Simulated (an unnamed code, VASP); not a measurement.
## One calculation of WF3, two programs

```
W F
1.0
    -2.18896    2.18896    2.18896
     2.18896   -2.18896    2.18896
     2.18896    2.18896   -2.18896
W F
1 3
Direct
  0.00000 0.00000 0.00000
  0.00000 0.50000 0.50000
  0.50000 0.00000 0.50000
  0.50000 0.50000 0.00000
```

Alike in both runs: functional PBE; k mesh 6 × 6 × 6; occupations gaussian, width 0.2 eV; no spin polarisation.

The unnamed code relaxed the structure, and its values are those at the end. VASP's run is a single point on that final structure, the one shown.

|  | VASP | unnamed code |
| --- | --- | --- |
| version | VASP 6.6.1 | unnamed code |
| potentials or method | VASP PAW PBE potentials, release 64 (W_sv, F) | scalar-relativistic, plane waves, PAW |
| plane-wave cutoff (eV) | 600 | 420 |
| valence electrons in the cell | 35 | 35 |

|  | VASP | unnamed code | unnamed code less VASP |
| --- | --- | --- | --- |
| gap on the k mesh at the Fermi level (eV) | none | none | - |
| pressure (GPa) | -0.5 | -0.8 | -0.31 |

A gap of «none» marks a metal or a gap that the smearing closes.

Spin-orbit coupling is off throughout.

Cost of the runs:

|  | unnamed code | VASP |
| --- | --- | --- |
| wall time | 4.8 s | not given |
| run on | 1 thread | 1 core |
| processor | Intel Xeon 6975P-C (Granite Rapids) | Intel Xeon 8259CL |
| launch command | `dft run input.yaml --threads 1 --pin off --max-ram 2560MiB --backend cpu --events-out ev --progress --plain --runs-dir out` | `mpirun -np 1 vasp_std > vasp.out` |

Each time is that of a single run on a shared host, so it is rough. The unnamed code's time covers its whole relaxation, of 6 steps. The unnamed code was a development build. These times show the scale of the cost.
